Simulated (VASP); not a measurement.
Set up this calculation in VASP 6.6.1, as the native input.

| Property | Result |
| --- | --- |
| Task | relaxation of shape and atoms at fixed volume |
| Functional | PBE |
| Potentials or basis | VASP PAW PBE potentials, release 64 (Fe) |
| Cutoff | 600 eV |
| k mesh | 21 × 21 × 12 |
| Occupations | gaussian, width 0.1 eV |
| Spin | no spin polarisation |
| Dipole correction | no |
| Further INCAR settings | ALGO = Normal; EDIFF = 1e-07; IBRION = 2; EDIFFG = -0.01; NSW = 50; ISIF = 4 |

The structure of Fe lies in POSCAR:

```
Fe
1.0
    2.4357811999      0.0000000000      0.0000000000
   -1.2178906000      2.1094483972      0.0000000000
    0.0000000000      0.0000000000      3.8506544630
Fe
2
Direct
    0.3333333333      0.6666666667      0.2500000000
    0.6666666667      0.3333333333      0.7500000000
```

This isn't the form of Fe at room conditions, which is bcc.

One way to write it, as run:

INCAR

```
SYSTEM = Fe
PREC     = Accurate       ! precision mode
ENCUT    = 600            ! plane-wave cutoff, eV
EDIFF    = 1E-7           ! SCF threshold, eV
ISMEAR   = 0              ! smearing method
SIGMA    = 0.1            ! smearing width, eV
LREAL    = .False.        ! projectors in reciprocal space
LASPH    = .True.         ! aspherical terms in the spheres
NELM     = 60             ! most SCF steps
ALGO     = Normal         ! electronic algorithm
ISIF     = 4              ! what is computed and relaxed
LWAVE    = .False.        ! write WAVECAR
LCHARG   = .False.        ! write CHGCAR
GGA      = PE             ! functional
IBRION   = 2              ! ionic algorithm
NSW      = 50             ! ionic steps
EDIFFG   = -0.01          ! ionic threshold
```

KPOINTS

```
Automatic mesh
0
Gamma
  21 21 12
  0 0 0
```

Potentials or basis: VASP PAW PBE potentials, release 64 (Fe).

Launch:

```console
$ cat potpaw_PBE.64/Fe/POTCAR > POTCAR
$ mpirun -np 1 vasp_std > vasp.out
```

It gave:

The pressure after relaxing is 8.6 GPa. The band gap on the k mesh is zero (bands 8 and 9 overlap by 1.96 eV).

Caveat: the relaxation stopped at its first step, so nothing moved; the run has no spin polarisation.

It took 79 s on 1 thread of Intel Xeon 8259CL, with other jobs on the host, peak memory 0.21 GiB.
